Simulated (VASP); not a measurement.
Wanted: the native input for a VASP 6.6.1 run.

* Task: single point
* Functional: PBE
* Potentials or basis: VASP PAW PBE potentials, release 64 (Zn, O)
* Cutoff: 520 eV
* k mesh: 4 × 4 × 4
* Occupations: gaussian, width 0.05 eV
* Spin: no spin polarisation
* Dipole correction: no
* Further INCAR settings: ALGO = Normal; EDIFF = 1e-06; NBANDS = 56

The structure of Zn4O7 (a cell with a defect) lies in POSCAR:

```
Zn4O7
1.0
    4.9489338490      0.0000000000      0.0000000000
    0.0000000000      4.9489338490      0.0000000000
    0.0000000000      0.0000000000      4.9489338490
Zn O
4 7
Direct
    0.0000000000      0.5000000000      0.5000000000
    0.5000000000      0.5000000000      0.0000000000
    0.5000000000      0.0000000000      0.5000000000
    0.0000000000      0.0000000000      0.0000000000
    0.0871646303      0.9128353697      0.4128353697
    0.9128353697      0.4128353697      0.0871646303
    0.5871646303      0.5871646303      0.5871646303
    0.4128353697      0.4128353697      0.4128353697
    0.0871646303      0.5871646303      0.9128353697
    0.9128353697      0.0871646303      0.5871646303
    0.4793769576      0.9896884788      0.0103115212
```

This cell differs from its parent crystal: atoms taken out, atom 11 moved 0.500 of the way to it and -0.125 Å across, host rigid.

The input as run:

INCAR

```
SYSTEM = Zn4O7
PREC = Accurate ; ENCUT = 520
EDIFF = 1E-6 ; ISMEAR = 0
SIGMA = 0.05 ; LREAL = .False.
LASPH = .True. ; NELM = 120
ALGO = Normal ; ISIF = 2
LWAVE = .False. ; LCHARG = .False.
GGA = PE ; NBANDS = 56
GGA_COMPAT = .False.
```

KPOINTS

```
regular mesh
0
Gamma
  4 4 4
  0 0 0
```

Potentials or basis: VASP PAW PBE potentials, release 64 (Zn, O).

Command:

```sh
$ cat potpaw_PBE.64/Zn/POTCAR potpaw_PBE.64/O/POTCAR > POTCAR
$ mpirun -np 1 vasp_std > vasp.out
```

It gave:

The pressure is -5.7 GPa and the largest force is 0.469 eV/Å. The band gap on the k mesh is 1.64 eV.

Caveat: the cell differs from its parent crystal (atoms taken out, atom 11 moved 0.500 of the way to it and -0.125 Å across, host rigid).

It took 7 min on 1 thread of Oxide Virtual Turin-like Processor (shared host), peak memory 0.3 GiB.
